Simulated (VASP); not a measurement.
# GaP (F-43m) in VASP: single point with r2SCAN+rVV10

Aim: the single point of GaP with r2SCAN+rVV10.

All numbers are computed with VASP 6.6.1; they aren't measurements. Logs are shortened: lines on timing, memory, paths and dates and some standing lists are left out, and cuts for length are marked.

## 1. The cell of the first run

Symmetry: F-43m, No. 216, cubic system. The conventional cell has a = 5.437 Å, b = 5.437 Å, c = 5.437 Å, α = 90.00°, β = 90.00°, γ = 90.00°. Within 3.1 Å of Ga (site symmetry -43m) lie 4 P at 2.35 Å. Within 3.1 Å of P (site symmetry -43m) lie 4 Ga at 2.35 Å.

## 2. Single point, r2SCAN+rVV10

File POSCAR:

```
GaP
1.0
    0.0000000000      2.7182977922      2.7182977922
    2.7182977922      0.0000000000      2.7182977922
    2.7182977922      2.7182977922      0.0000000000
Ga P
1 1
Direct
    0.0000000000      0.0000000000      0.0000000000
    0.2500000000      0.2500000000      0.2500000000
```

File INCAR.step1:

```
  ALGO = Normal
  EDIFF = 1E-5
  ENCUT = 550
  GGA = PE
  GGA_COMPAT = False
  ISMEAR = 0
  LASPH = True
  LCHARG = False
  LREAL = False
  LWAVE = True
  NBANDS = 16
  NELM = 120
  PREC = Accurate
  SIGMA = 0.02
```

File INCAR.step2:

```
  ALGO = Normal
  BPARAM = 11.95
  CPARAM = 0.0093
  EDIFF = 1E-6
  ENCUT = 550
  GGA_COMPAT = False
  ISIF = 2
  ISMEAR = 0
  ISTART = 1
  IVDW_NL = 2
  LASPH = True
  LCHARG = False
  LMIXTAU = True
  LREAL = False
  LUSE_VDW = True
  LWAVE = False
  METAGGA = R2SCAN
  NBANDS = 16
  NELM = 120
  PREC = Accurate
  SIGMA = 0.02
```

File KPOINTS:

```
k-points
0
Gamma
  10 10 10
```

Potentials or basis: VASP PAW PBE potentials, release 64 (Ga_d, P).

Run with:

```bash
cat potpaw_PBE.64/Ga_d/POTCAR potpaw_PBE.64/P/POTCAR > POTCAR
cp INCAR.step1 INCAR
mpirun -np 1 vasp_std > vasp.out
cp INCAR.step2 INCAR
mpirun -np 1 vasp_std > vasp.out
```

OUTCAR:

```text
BPARAM = 11.95
   EDIFF = 1E-6
   ENCUT = 550
   ISIF = 2
   ISMEAR = 0
   ISTART = 1
   IVDW_NL = 2
   LASPH = True
   LREAL = False
   METAGGA = R2SCAN
   NELM = 120
   PREC = Accurate

 ion  position               nearest neighbor table
   1  0.000  0.000  0.000-   2 2.35   2 2.35   2 2.35   2 2.35
   2  0.250  0.250  0.250-   1 2.35   1 2.35   1 2.35   1 2.35

  LATTYP: Found a face centered cubic cell.
 ALAT       =     5.4365955844

  Lattice vectors:

 A1 = (   0.0000000000,   2.7182977922,   2.7182977922)
 A2 = (   2.7182977922,   0.0000000000,   2.7182977922)
 A3 = (   2.7182977922,   2.7182977922,   0.0000000000)

Analysis of symmetry for initial positions (statically):
=====================================================================
 Subroutine PRICEL returns:
 Original cell was already a primitive cell.

 Routine SETGRP: Setting up the symmetry group for a
 face centered cubic supercell.

 Subroutine GETGRP returns: Found 24 space group operations
 (whereof 24 operations were pure point group operations)
 out of a pool of 48 trial point group operations.

The static configuration has the point symmetry T_d .

Analysis of symmetry for dynamics (positions and initial velocities):
=====================================================================
 Subroutine PRICEL returns:
 Original cell was already a primitive cell.

 Routine SETGRP: Setting up the symmetry group for a
 face centered cubic supercell.

 Subroutine GETGRP returns: Found 24 space group operations
 (whereof 24 operations were pure point group operations)
 out of a pool of 48 trial point group operations.

The dynamic configuration has the point symmetry T_d .

 Subroutine INISYM returns: Found 24 space group operations
 (whereof 24 operations are pure point group operations),
 and found     1 'primitive' translations

----------------------------------------------------------------------------------------

                                     Primitive cell

  volume of cell :      40.1718

  direct lattice vectors                    reciprocal lattice vectors
     0.000000000  2.718297792  2.718297792    -0.183938640  0.183938640  0.183938640
     2.718297792  0.000000000  2.718297792     0.183938640 -0.183938640  0.183938640
     2.718297792  2.718297792  0.000000000     0.183938640  0.183938640 -0.183938640

  length of vectors
     3.844253604  3.844253604  3.844253604     0.318591071  0.318591071  0.318591071

  position of ions in fractional coordinates (direct lattice)
     0.000000000  0.000000000  0.000000000
     0.250000000  0.250000000  0.250000000

  ion indices of the primitive-cell ions
   primitive index   ion index
                 1           1
                 2           2

----------------------------------------------------------------------------------------

 KPOINTS: k-points

Automatic generation of k-mesh.
 Grid dimensions read from file:
 generate k-points for:   10   10   10

 Generating k-lattice:

  Cartesian coordinates                     Fractional coordinates (reciprocal lattice)
    -0.018393864  0.018393864  0.018393864     0.100000000  0.000000000  0.000000000
     0.018393864 -0.018393864  0.018393864     0.000000000  0.100000000  0.000000000
     0.018393864  0.018393864 -0.018393864     0.000000000  0.000000000  0.100000000

  Length of vectors
     0.031859107  0.031859107  0.031859107

  Shift w.r.t. Gamma in fractional coordinates (k-lattice)
     0.000000000  0.000000000  0.000000000

 Subroutine IBZKPT returns following result:
 ===========================================

 Found     47 irreducible k-points:

 Following reciprocal coordinates:
            Coordinates               Weight
  0.000000  0.000000  0.000000      1.000000
  0.100000  0.000000  0.000000      8.000000
  0.200000  0.000000  0.000000      8.000000
  0.300000  0.000000  0.000000      8.000000
  0.400000  0.000000  0.000000      8.000000
  0.500000  0.000000  0.000000      4.000000
[... 16 lines left out ...]
  0.300000  0.300000  0.000000      6.000000
  0.400000  0.300000  0.000000     24.000000
 [... further k-points ...]
   k-points           NKPTS =     47   k-points in BZ     NKDIM =     47   number of bands    NBANDS=     16
   number of dos      NEDOS =    301   number of ions     NIONS =      2
   total plane-waves  NPLWV =  27000
   dimension x,y,z NGX =    30 NGY =   30 NGZ =   30
   dimension x,y,z NGXF=    60 NGYF=   60 NGZF=   60
   ions per type =               1   1
   NGX,Y,Z   is equivalent  to a cutoff of  12.97, 12.97, 12.97 a.u.
   NGXF,Y,Z  is equivalent  to a cutoff of  25.95, 25.95, 25.95 a.u.
 SYSTEM =  unknown system
   PREC   = accura    normal or accurate (medium, high low for compatibility)
   ISTART =      1    job   : 0-new  1-cont  2-samecut
   ICHARG =      0    charge: 1-file 2-atom 10-const
   ISPIN  =      1    spin polarized calculation?
   LNONCOLLINEAR =      F non collinear calculations
   LSORBIT =      F    spin-orbit coupling
   LASPH  =      T    aspherical Exc in radial PAW
   ENCUT  =  550.0 eV  40.42 Ry    6.36 a.u.   7.35  7.35  7.35*2*pi/ulx,y,z
   NELM   =    120;   NELMIN=  2; NELMDL=  0     # of ELM steps
   EDIFF  = 0.1E-05   stopping-criterion for ELM
   LREAL  =      F    real-space projection
   EDIFFG = 0.1E-04   stopping-criterion for IOM
   NSW    =      0    number of steps for IOM
   IBRION =     -1    ionic relax: 0-MD 1-quasi-New 2-CG
   NFREE  =      0    steps in history (QN), initial steepest desc. (CG)
   ISIF   =      2    stress and relaxation
   ISYM   =      2    0-nonsym 1-usesym 2-fastsym
   POTIM  = 0.5000    time-step for ionic-motion
   TEBEG  =    0.0;   TEEND  =   0.0 temperature during run
   PSTRESS=    0.0 pullay stress
   NELECT =      18.0000    total number of electrons
   NUPDOWN=      -1.0000    fix difference up-down
   EMIN   =  10.00;   EMAX   =-10.00  energy-range for DOS
   EFERMI =   0.00;   METHOD = LEGACY
   ISMEAR =     0;   SIGMA  =   0.02  broadening in eV -4-tet -1-fermi 0-gaus
   EFERMI_NEDOS =   21; number of points for ismear=-14 and -15
   IALGO  =     38    algorithm
   IMIX   =      4    mixing-type and parameters
     AMIX     =   0.40;   BMIX     =  1.00
     AMIX_MAG =   1.60;   BMIX_MAG =  1.00
  volume/ion in A,a.u.               =      20.09       135.55
  Fermi-wavevector in a.u.,A,eV,Ry     =   1.252733  2.367323 21.352178  1.569341
  Thomas-Fermi vector in A             =   2.386620
   LORBIT       =      0    0 simple, 1 ext, 2 COOP (PROOUT), +10 PAW based schemes
   METAGGA = R2SCAN    functional components
   LHFCALC =     F    Hartree Fock is set to
   AEXX    =    0.0000 exact exchange contribution
   IVDW_NL    =     2    kernel type
   BPARAM     =11.9500
   IVDW    =     0    specifies the selected vdW correction
   LEPSILON=     F    determine dielectric tensor
   LRPA    =     F    only Hartree local field effects (RPA)
 non-spin polarized calculation
 Gauss-broadening in eV      SIGMA  =   0.02
  energy-cutoff  :      550.00
  volume of cell :       40.17
 maximum number of plane-waves:      1243
 NGX is ok and might be reduce to    30

 number of electron      17.9999987 magnetization

 Free energy of the ion-electron system (eV)
  ---------------------------------------------------
  ext. energy  EPLUGINS =         0.00000000
  ---------------------------------------------------
  free energy    TOTEN  =       -20.95111574 eV

  energy without entropy =      -20.95111574  energy(sigma->0) =      -20.95111574

 E-fermi :   4.6356     XC(G=0): -10.6405

 val. band max:        4.5329737654   @ k =   0.0000   0.0000   0.0000
 cond. band min:       6.3394915893   @ k =   0.4000   0.4000   0.0000
 fundamental gap:      1.8065178239
 Fermi energy:         4.6355533383

 k-point     1 :       0.0000    0.0000    0.0000
  band No.  band energies     occupation
      1     -10.4540      2.00000
      2     -10.4540      2.00000
      3     -10.4540      2.00000
      4     -10.3375      2.00000
      5     -10.3375      2.00000
      6      -8.5588      2.00000
[... 8 lines left out ...]
     15      14.8051      0.00000
     16      14.8051      0.00000

 k-point     2 :       0.1000    0.0000    0.0000
  band No.  band energies     occupation
      1     -10.4653      2.00000
      2     -10.4506      2.00000
      3     -10.4506      2.00000
      4     -10.3376      2.00000
      5     -10.3376      2.00000
      6      -8.4196      2.00000
[... 8 lines left out ...]
     15      14.3232      0.00000
     16      14.5853      0.00000

 k-point     3 :       0.2000    0.0000    0.0000
  band No.  band energies     occupation
      1     -10.4922      2.00000
      2     -10.4422      2.00000
      3     -10.4422      2.00000
      4     -10.3370      2.00000
      5     -10.3370      2.00000
      6      -8.0176      2.00000
[... 8 lines left out ...]
     15      13.8895      0.00000
     16      15.2419      0.00000

 k-point     4 :       0.3000    0.0000    0.0000
  band No.  band energies     occupation
      1     -10.5214      2.00000
      2     -10.4334      2.00000
      3     -10.4334      2.00000
      4     -10.3348      2.00000
      5     -10.3348      2.00000
      6      -7.4047      2.00000
[... 8 lines left out ...]
     15      14.3392      0.00000
     16      14.8405      0.00000

 k-point     5 :       0.4000    0.0000    0.0000
  band No.  band energies     occupation
      1     -10.5428      2.00000
      2     -10.4276      2.00000
      3     -10.4276      2.00000
      4     -10.3315      2.00000
      5     -10.3315      2.00000
      6      -6.7214      2.00000
[... 8 lines left out ...]
     15      15.6561      0.00000
     16      15.6561      0.00000

 k-point     6 :       0.5000    0.0000    0.0000
  band No.  band energies     occupation
      1     -10.5505      2.00000
      2     -10.4258      2.00000
      3     -10.4258      2.00000
      4     -10.3299      2.00000
      5     -10.3299      2.00000
      6      -6.3633      2.00000
[... 8 lines left out ...]
     15      16.8767      0.00000
     16      16.8767      0.00000
[... 267 lines left out ...]
 k-point    21 :      -0.3000    0.2000    0.0000
  band No.  band energies     occupation
      1     -10.5453      2.00000
      2     -10.4212      2.00000
      3     -10.4177      2.00000
      4     -10.3379      2.00000
      5     -10.3352      2.00000
      6      -6.5457      2.00000
[... 8 lines left out ...]
     15      16.2129      0.00000
     16      18.0484      0.00000

 k-point    22 :      -0.2000    0.2000    0.0000
  band No.  band energies     occupation
      1     -10.5283      2.00000
      2     -10.4280      2.00000
      3     -10.4261      2.00000
      4     -10.3412      2.00000
      5     -10.3331      2.00000
      6      -7.1961      2.00000
[... 8 lines left out ...]
     15      16.5521      0.00000
     16      17.3655      0.00000

 k-point    23 :       0.3000    0.3000    0.0000
  band No.  band energies     occupation
      1     -10.5518      2.00000
      2     -10.4076      2.00000
      3     -10.4076      2.00000
      4     -10.3616      2.00000
      5     -10.3218      2.00000
      6      -7.0092      2.00000
[... 8 lines left out ...]
     15      16.2250      0.00000
     16      19.1214      0.00000

 k-point    24 :       0.4000    0.3000    0.0000
  band No.  band energies     occupation
      1     -10.5654      2.00000
      2     -10.4009      2.00000
      3     -10.3988      2.00000
      4     -10.3646      2.00000
      5     -10.3195      2.00000
      6      -6.4592      2.00000
[... 8 lines left out ...]
     15      16.9426      0.00000
     16      19.1035      0.00000

 [... further k-points ...]

------------------------ aborting loop because EDIFF is reached ----------------------------------------

  FORCE on cell =-STRESS in cart. coord.  units (eV):
  Direction    XX          YY          ZZ          XY          YZ          ZX
  --------------------------------------------------------------------------------------
  -------------------------------------------------------------------------------------
  Total       -0.0215903     -0.0215903     -0.0215903     -0.0000000      0.0000000      0.0000000
  in kB       -0.8610887     -0.8610887     -0.8610887     -0.0000000      0.0000000      0.0000000
  external PRESSURE =      -0.8610887 kB  Pullay stress =       0.0000000 kB

 VOLUME and BASIS-vectors are now :
 -----------------------------------------------------------------------------
  energy-cutoff  :      550.00
  volume of cell :       40.17
      direct lattice vectors                 reciprocal lattice vectors
     0.000000000  2.718297792  2.718297792    -0.183938640  0.183938640  0.183938640
     2.718297792  0.000000000  2.718297792     0.183938640 -0.183938640  0.183938640
     2.718297792  2.718297792  0.000000000     0.183938640  0.183938640 -0.183938640

 POSITION                                       TOTAL-FORCE (eV/Angst)
 -----------------------------------------------------------------------------------
      0.00000      0.00000      0.00000        -0.000000     -0.000000      0.000000
      1.35915      1.35915      1.35915         0.000000      0.000000      0.000000
 -----------------------------------------------------------------------------------
    total drift:                               -0.000002     -0.000002     -0.000002

  FREE ENERGIE OF THE ION-ELECTRON SYSTEM (eV)
  ---------------------------------------------------
  free  energy   TOTEN  =       -20.9511157434 eV

  energy  without entropy=      -20.9511157434  energy(sigma->0) =      -20.95111574
```

Wall time 2.7 min (1 thread of Intel Xeon 8481C, shared host); peak memory 0.3 GiB.

What came out:

```
Free energy            : -20.9511 eV
Pressure               : -0.1 GPa
Band gap on the k mesh : 1.81 eV (least direct gap 2.39 eV)
```

Caveat: the PAW data sets were made with another functional, which shifts forces and pressure a little.
